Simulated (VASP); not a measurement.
**Au: relaxation of cell and atoms with PBE+D3(BJ)**

Au:

```
Au
1.0
     0.00000    2.05850    2.05850
     2.05850    0.00000    2.05850
     2.05850    2.05850    0.00000
Au
1
Direct
  0.00000 0.00000 0.00000
```

- Program: VASP 6.6.1
- Task: relaxation of cell and atoms
- Functional: PBE
- Dispersion: D3(BJ)
- Potentials or basis: VASP PAW PBE potentials, release 64 (Au)
- Cutoff: 500 eV
- k mesh: 18 × 18 × 18
- Occupations: gaussian, width 0.1 eV
- Spin: no spin polarisation
- Dipole correction: no
- Further INCAR settings: ALGO = Normal; EDIFF = 1e-07; IBRION = 2; EDIFFG = -0.002; NSW = 100; ISIF = 3

| Property | Result |
| --- | --- |
| Relaxed volume | 17.24 Å³/atom |
| Relaxed cell | a = 2.900 Å, b = 2.900 Å, c = 2.900 Å, α = 60.00°, β = 60.00°, γ = 60.00° |
| Space group after relaxing (to 0.1 Å) | Fm-3m (No. 225) |
| Energy gained by relaxing | 1.2 meV/atom |
| Ionic steps | 3 |
| Pressure after relaxing | 0.0 GPa |
| Band gap on the k mesh | zero (an odd number of electrons rules out a gap without spin polarisation) |
| Dispersion energy per atom | -0.658 eV |

Step by step:
```
step  energy change (eV)  largest force (eV/Å)  pressure (GPa)  volume (Å³)
   1              0.0000                0.0000           -1.87        17.45
   2              0.0016                0.0000            3.08        16.94
   3             -0.0012                0.0000            0.00        17.24
```

Final structure:
```
CELL_PARAMETERS angstrom
0.00000 2.05040 2.05040
2.05040 0.00000 2.05040
2.05040 2.05040 0.00000
ATOMIC_POSITIONS crystal
Au 0.00000 0.00000 0.00000
```

Levels at points of the mesh, in eV from the Fermi level:
```tsv
k point	band 2	band 3	band 4	band 5	band 6	band 7	band 8	band 9
(0.00, 0.00, 0.00)	-4.60	-4.60	-4.60	-3.12	-3.12	14.56	18.50	18.50
(0.50, 0.00, 0.00)	-4.64	-4.64	-1.94	-1.94	-0.88	3.04	14.01	17.07
(0.50, 0.50, 0.00)	-6.62	-1.99	-1.63	-1.63	1.08	5.71	10.00	10.00
```

Run time: 38 s on 1 thread of Intel Xeon 8481C, on a shared host, peak memory 0.18 GiB.

Caveat: spin-orbit coupling is left out, which moves the levels of the heavy elements.
